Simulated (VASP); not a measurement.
# Bi2Se3 (R-3m) in VASP: notebook

Runs on Bi2Se3. Level: PBE+D4. Tasks: single point.

Everything below comes from runs of VASP 6.6.1. Logs are shortened: lines on timing, memory, paths and dates and some standing lists are left out, and cuts for length are marked.

### 1 The cell of the first run

The structure is trigonal, space group R-3m (No. 166). The conventional cell has a = 4.143 Å, b = 4.143 Å, c = 28.636 Å, α = 90.00°, β = 90.00°, γ = 120.00°. Within 3.8 Å of Bi (site symmetry 3m) lie 6 Se at 2.85 to 3.07 Å. Se (site symmetry -3m) has 6 Bi at 3.07 Å and 12 Se at 4.14 to 4.23 Å within 4.3 Å. Se (site symmetry 3m) has 3 Bi at 2.85 Å and 3 Se at 3.52 Å within 3.8 Å.

### 2 Single point, PBE+D4

Input file INCAR:

```
SYSTEM = Bi2Se3
PREC     = Accurate       ! precision mode
ENCUT    = 500            ! plane-wave cutoff, eV
EDIFF    = 1E-6           ! SCF threshold, eV
ISMEAR   = 0              ! smearing method
SIGMA    = 0.01           ! smearing width, eV
LREAL    = .FALSE.        ! projectors in reciprocal space
LASPH    = .TRUE.         ! aspherical terms in the spheres
NELM     = 120            ! most SCF steps
ALGO     = Normal         ! electronic algorithm
ISIF     = 2              ! what is computed and relaxed
LWAVE    = .FALSE.        ! write WAVECAR
LCHARG   = .FALSE.        ! write CHGCAR
GGA      = PE             ! functional
IVDW     = 13             ! dispersion correction
NBANDS   = 32             ! bands
GGA_COMPAT= .FALSE.
```

Input file KPOINTS:

```
regular mesh
0
G
  2 2 2
  0 0 0
```

Input file POSCAR:

```
Bi2Se3
1.0
    2.0715000000      1.1959800000      9.5453300000
   -2.0715000000      1.1959800000      9.5453300000
    0.0000000000     -2.3919600000      9.5453300000
Bi Se
2 3
Direct
    0.4008000000      0.4008000000      0.4008000000
    0.5992000000      0.5992000000      0.5992000000
    0.0000000000      0.0000000000      0.0000000000
    0.2117000000      0.2117000000      0.2117000000
    0.7883000000      0.7883000000      0.7883000000
```

Potentials or basis: VASP PAW PBE potentials, release 64 (Bi_d, Se).

The run is started by

```sh
> cat potpaw_PBE.64/Bi_d/POTCAR potpaw_PBE.64/Se/POTCAR > POTCAR
> mpirun -np 1 vasp_std > vasp.out
```

OUTCAR:

```text
SYSTEM = Bi2Se3
   PREC = Accurate
   ENCUT = 500
   EDIFF = 1E-6
   ISMEAR = 0
   LREAL = .FALSE.
   LASPH = .TRUE.
   NELM = 120
   ISIF = 2
   GGA = PE
   IVDW = 13

 ion  position               nearest neighbor table
   1  0.401  0.401  0.401-   5 2.85   5 2.85   5 2.85   3 3.07   3 3.07   3 3.07
   2  0.599  0.599  0.599-   4 2.85   4 2.85   4 2.85   3 3.07   3 3.07   3 3.07
   3  0.000  0.000  0.000-   2 3.07   1 3.07   2 3.07   2 3.07   1 3.07   1 3.07
   4  0.212  0.212  0.212-   2 2.85   2 2.85   2 2.85
   5  0.788  0.788  0.788-   1 2.85   1 2.85   1 2.85

  LATTYP: Found a trigonal (rhomboedric) cell.
 ALAT       =     9.8404677338
 COS(alpha) =     0.9113725227

  Lattice vectors:

 A1 = (   2.0715000000,   1.1959800000,   9.5453300000)
 A2 = (  -2.0715000000,   1.1959800000,   9.5453300000)
 A3 = (   0.0000000000,  -2.3919600000,   9.5453300000)

Analysis of symmetry for initial positions (statically):
=====================================================================
 Subroutine PRICEL returns:
 Original cell was already a primitive cell.

 Routine SETGRP: Setting up the symmetry group for a
 trigonal (rhombohedral) supercell.

 Subroutine GETGRP returns: Found 12 space group operations
 (whereof 12 operations were pure point group operations)
 out of a pool of 12 trial point group operations.

The static configuration has the point symmetry D_3d.

Analysis of symmetry for dynamics (positions and initial velocities):
=====================================================================
 Subroutine PRICEL returns:
 Original cell was already a primitive cell.

 Routine SETGRP: Setting up the symmetry group for a
 trigonal (rhombohedral) supercell.

 Subroutine GETGRP returns: Found 12 space group operations
 (whereof 12 operations were pure point group operations)
 out of a pool of 12 trial point group operations.

The dynamic configuration has the point symmetry D_3d.

 Subroutine INISYM returns: Found 12 space group operations
 (whereof 12 operations are pure point group operations),
 and found     1 'primitive' translations

----------------------------------------------------------------------------------------

                                     Primitive cell

  volume of cell :     141.8898

  direct lattice vectors                    reciprocal lattice vectors
     2.071500000  1.195980000  9.545330000     0.241370987  0.139355731  0.034921091
    -2.071500000  1.195980000  9.545330000    -0.241370987  0.139355731  0.034921091
     0.000000000 -2.391960000  9.545330000     0.000000000 -0.278711461  0.034921091

  length of vectors
     9.840467734  9.840467734  9.840467339     0.280890469  0.280890469  0.280890657

  position of ions in fractional coordinates (direct lattice)
     0.400800000  0.400800000  0.400800000
     0.599200000  0.599200000  0.599200000
     0.000000000  0.000000000  0.000000000
     0.211700000  0.211700000  0.211700000
     0.788300000  0.788300000  0.788300000

  ion indices of the primitive-cell ions
   primitive index   ion index
                 1           1
                 2           2
                 3           3
                 4           4
                 5           5

----------------------------------------------------------------------------------------

 KPOINTS: regular mesh

Automatic generation of k-mesh.
 Grid dimensions read from file:
 generate k-points for:    2    2    2

 Generating k-lattice:

  Cartesian coordinates                     Fractional coordinates (reciprocal lattice)
     0.120685494  0.069677865  0.017460545     0.500000000 -0.000000000 -0.000000000
    -0.120685494  0.069677865  0.017460545    -0.000000000  0.500000000 -0.000000000
     0.000000000 -0.139355731  0.017460545    -0.000000000 -0.000000000  0.500000000

  Length of vectors
     0.140445235  0.140445235  0.140445328

  Shift w.r.t. Gamma in fractional coordinates (k-lattice)
     0.000000000  0.000000000  0.000000000

 Subroutine IBZKPT returns following result:
 ===========================================

 Found      4 irreducible k-points:

 Following reciprocal coordinates:
            Coordinates               Weight
  0.000000  0.000000  0.000000      1.000000
  0.500000  0.000000  0.000000      3.000000
  0.500000  0.500000  0.000000      3.000000
  0.500000  0.500000  0.500000      1.000000
   k-points           NKPTS =      4   k-points in BZ     NKDIM =      4   number of bands    NBANDS=     32
   number of dos      NEDOS =    301   number of ions     NIONS =      5
   total plane-waves  NPLWV = 373248
   dimension x,y,z NGX =    72 NGY =   72 NGZ =   72
   dimension x,y,z NGXF=   144 NGYF=  144 NGZF=  144
   ions per type =               2   3
   NGX,Y,Z   is equivalent  to a cutoff of  12.16, 12.16, 12.16 a.u.
   NGXF,Y,Z  is equivalent  to a cutoff of  24.33, 24.33, 24.33 a.u.
 SYSTEM =  Bi2Se3
   PREC   = accura    normal or accurate (medium, high low for compatibility)
   ISTART =      0    job   : 0-new  1-cont  2-samecut
   ICHARG =      2    charge: 1-file 2-atom 10-const
   ISPIN  =      1    spin polarized calculation?
   LNONCOLLINEAR =      F non collinear calculations
   LSORBIT =      F    spin-orbit coupling
   LASPH  =      T    aspherical Exc in radial PAW
   ENCUT  =  500.0 eV  36.75 Ry    6.06 a.u.  17.94 17.94 17.94*2*pi/ulx,y,z
   NELM   =    120;   NELMIN=  2; NELMDL= -5     # of ELM steps
   EDIFF  = 0.1E-05   stopping-criterion for ELM
   LREAL  =      F    real-space projection
   EDIFFG = 0.1E-04   stopping-criterion for IOM
   NSW    =      0    number of steps for IOM
   IBRION =     -1    ionic relax: 0-MD 1-quasi-New 2-CG
   NFREE  =      0    steps in history (QN), initial steepest desc. (CG)
   ISIF   =      2    stress and relaxation
   ISYM   =      2    0-nonsym 1-usesym 2-fastsym
   POTIM  = 0.5000    time-step for ionic-motion
   TEBEG  =    0.0;   TEEND  =   0.0 temperature during run
   PSTRESS=    0.0 pullay stress
   NELECT =      48.0000    total number of electrons
   NUPDOWN=      -1.0000    fix difference up-down
   EMIN   =  10.00;   EMAX   =-10.00  energy-range for DOS
   EFERMI =   0.00;   METHOD = LEGACY
   ISMEAR =     0;   SIGMA  =   0.01  broadening in eV -4-tet -1-fermi 0-gaus
   EFERMI_NEDOS =   21; number of points for ismear=-14 and -15
   IALGO  =     38    algorithm
   IMIX   =      4    mixing-type and parameters
     AMIX     =   0.40;   BMIX     =  1.00
     AMIX_MAG =   1.60;   BMIX_MAG =  1.00
  volume/ion in A,a.u.               =      28.38       191.50
  Fermi-wavevector in a.u.,A,eV,Ry     =   1.140700  2.155611 17.703863  1.301197
  Thomas-Fermi vector in A             =   2.277402
   LORBIT       =      0    0 simple, 1 ext, 2 COOP (PROOUT), +10 PAW based schemes
   GGA     = PE    functional components
   LHFCALC =     F    Hartree Fock is set to
   AEXX    =    0.0000 exact exchange contribution
   IVDW    =    13    specifies the selected vdW correction
   LEPSILON=     F    determine dielectric tensor
   LRPA    =     F    only Hartree local field effects (RPA)
 non-spin polarized calculation
 Gauss-broadening in eV      SIGMA  =   0.01
  energy-cutoff  :      500.00
  volume of cell :      141.89
 maximum number of plane-waves:      3602
 NGX is ok and might be reduce to    72

 number of electron      48.0000005 magnetization

 Free energy of the ion-electron system (eV)
  ---------------------------------------------------
  ext. energy  EPLUGINS =         0.00000000
  ---------------------------------------------------
  free energy    TOTEN  =       -19.19694409 eV

  energy without entropy =      -19.19694409  energy(sigma->0) =      -19.19694409

 E-fermi :   5.1128     XC(G=0):  -9.4720

 val. band max:        5.0400578607   @ k =   0.0000   0.0000   0.0000
 cond. band min:       5.2084572500   @ k =   0.0000   0.0000   0.0000
 fundamental gap:      0.1683993893
 Fermi energy:         5.1128402759

 k-point     1 :       0.0000    0.0000    0.0000
  band No.  band energies     occupation
      1     -18.1799      2.00000
      2     -18.1773      2.00000
      3     -18.1745      2.00000
      4     -18.1745      2.00000
      5     -18.1729      2.00000
      6     -18.1729      2.00000
[... 24 lines left out ...]
     31      10.8158      0.00000
     32      11.9870      0.00000

 k-point     2 :       0.5000    0.0000    0.0000
  band No.  band energies     occupation
      1     -18.1960      2.00000
      2     -18.1911      2.00000
      3     -18.1780      2.00000
      4     -18.1728      2.00000
      5     -18.1692      2.00000
      6     -18.1642      2.00000
[... 24 lines left out ...]
     31       9.2626      0.00000
     32      11.1276      0.00000

 k-point     3 :       0.5000    0.5000    0.0000
  band No.  band energies     occupation
      1     -18.1959      2.00000
      2     -18.1912      2.00000
      3     -18.1780      2.00000
      4     -18.1728      2.00000
      5     -18.1693      2.00000
      6     -18.1641      2.00000
[... 24 lines left out ...]
     31      10.2998      0.00000
     32      11.8309      0.00000

 k-point     4 :       0.5000    0.5000    0.5000
  band No.  band energies     occupation
      1     -18.1797      2.00000
      2     -18.1775      2.00000
      3     -18.1745      2.00000
      4     -18.1745      2.00000
      5     -18.1729      2.00000
      6     -18.1729      2.00000
[... 24 lines left out ...]
     31      10.7675      0.00000
     32      11.6629      0.00000

------------------------ aborting loop because EDIFF is reached ----------------------------------------

  DFT-D4 for vdW energy calculation

  Edisp (eV):   -2.19748

  FORCE on cell =-STRESS in cart. coord.  units (eV):
  Direction    XX          YY          ZZ          XY          YZ          ZX
  --------------------------------------------------------------------------------------
  -------------------------------------------------------------------------------------
  Total       3.96917     3.96917    -2.27971     0.00000     0.00000    -0.00000
  in kB      44.81875    44.81867   -25.74181     0.00000     0.00000    -0.00000
  external pressure =       21.30 kB  Pullay stress =        0.00 kB

 VOLUME and BASIS-vectors are now :
 -----------------------------------------------------------------------------
  energy-cutoff  :      500.00
  volume of cell :      141.89
      direct lattice vectors                 reciprocal lattice vectors
     2.071500000  1.195980000  9.545330000     0.241370987  0.139355731  0.034921091
    -2.071500000  1.195980000  9.545330000    -0.241370987  0.139355731  0.034921091
     0.000000000 -2.391960000  9.545330000     0.000000000 -0.278711461  0.034921091

 POSITION                                       TOTAL-FORCE (eV/Angst)
 -----------------------------------------------------------------------------------
      0.00000      0.00000     11.47730         0.000000     -0.000000      0.144916
      0.00000      0.00000     17.15869         0.000000     -0.000000     -0.144916
      0.00000      0.00000      0.00000         0.000000      0.000000     -0.000000
      0.00000      0.00000      6.06224         0.000000      0.000000      0.460437
      0.00000      0.00000     22.57375         0.000000     -0.000000     -0.460437
 -----------------------------------------------------------------------------------
    total drift:                                0.000000      0.000000      0.000000

  FREE ENERGIE OF THE ION-ELECTRON SYSTEM (eV)
  ---------------------------------------------------
  free  energy   TOTEN  =       -21.3944289707 eV

  energy  without entropy=      -21.3944289707  energy(sigma->0) =      -21.39442897
```

Wall time 1.7 min (1 thread of Intel Xeon (Emerald Rapids), shared host); peak memory 0.67 GiB.

What came out:

```
Free energy                : -21.3944 eV
Pressure                   : 2.1 GPa
Largest force              : 0.460 eV/Å
Band gap on the k mesh     : 0.17 eV
Dispersion energy per atom : -0.439 eV
```

Forces on the atoms (eV/Å):
```
Bi   0.000  0.000  0.145
Bi   0.000  0.000 -0.145
Se   0.000  0.000  0.000
Se   0.000  0.000  0.460
Se   0.000  0.000 -0.460
```

Stress tensor (GPa, compression positive):
```
 4.48  0.00  0.00
 0.00  4.48  0.00
 0.00  0.00 -2.57
```

Levels at points of the mesh, in eV from the valence-band top:
```tsv
k point	band 22	band 23	band 24	band 25	band 26	band 27
(0.00, 0.00, 0.00)	-1.21	-1.21	0.00	0.17	1.33	1.33
(0.50, 0.00, 0.00)	-2.17	-1.23	-0.57	0.80	1.87	2.94
(0.50, 0.50, 0.00)	-1.90	-1.65	-1.01	1.32	1.91	2.55
(0.50, 0.50, 0.50)	-1.39	-1.39	-0.48	0.62	1.65	1.65
```

Caveat: the k points lie up to 0.88 Å⁻¹ apart, too coarse for converged energies, forces and pressures; spin-orbit coupling is left out, which moves the levels of the heavy elements. A k mesh can miss the band edges.

### 3 Single point, PBE+D4

Input file INCAR:

```
SYSTEM = Bi2Se3
  PREC = Accurate
  ENCUT = 500
  EDIFF = 1E-6
  ISMEAR = 0
  SIGMA = 0.01
  LREAL = .False.
  LASPH = .True.
  NELM = 120
  ALGO = Normal
  ISIF = 2
  LWAVE = .False.
  LCHARG = .True.
  GGA = PE
  IVDW = 13
  LELF = .True.
  LVHAR = .True.
  NBANDS = 32
  GGA_COMPAT = .False.
```

Input file KPOINTS:

```
Automatic mesh
0
Gamma
  5 5 5
  0 0 0
```

POSCAR is that of step 2.

Potentials or basis: VASP PAW PBE potentials, release 64 (Bi_d, Se).

The run is started by

```sh
> cat potpaw_PBE.64/Bi_d/POTCAR potpaw_PBE.64/Se/POTCAR > POTCAR
> mpirun -np 1 vasp_std > vasp.out
```

Wall time 5.5 min (1 thread of Intel Xeon (Emerald Rapids), shared host); peak memory 0.71 GiB.

Results (log left out):

| Item | Value |
| --- | --- |
| Free energy | -22.3606 eV |
| Pressure | 0.1 GPa |
| Largest force | 0.218 eV/Å |
| Band gap on the k mesh | 0.22 eV |
| Dispersion energy per atom | -0.439 eV |

Forces on the atoms (eV/Å):
```
Bi   0.000  0.000 -0.218
Bi   0.000  0.000  0.218
Se   0.000  0.000  0.000
Se   0.000  0.000 -0.190
Se   0.000  0.000  0.190
```

Levels at points of the mesh, in eV from the valence-band top:
| k point | band 22 | band 23 | band 24 | band 25 | band 26 | band 27 |
| --- | --- | --- | --- | --- | --- | --- |
| (0.00, 0.00, 0.00) | -1.21 | -1.21 | 0.00 | 0.22 | 1.40 | 1.40 |

Caveat: spin-orbit coupling is left out, which moves the levels of the heavy elements.
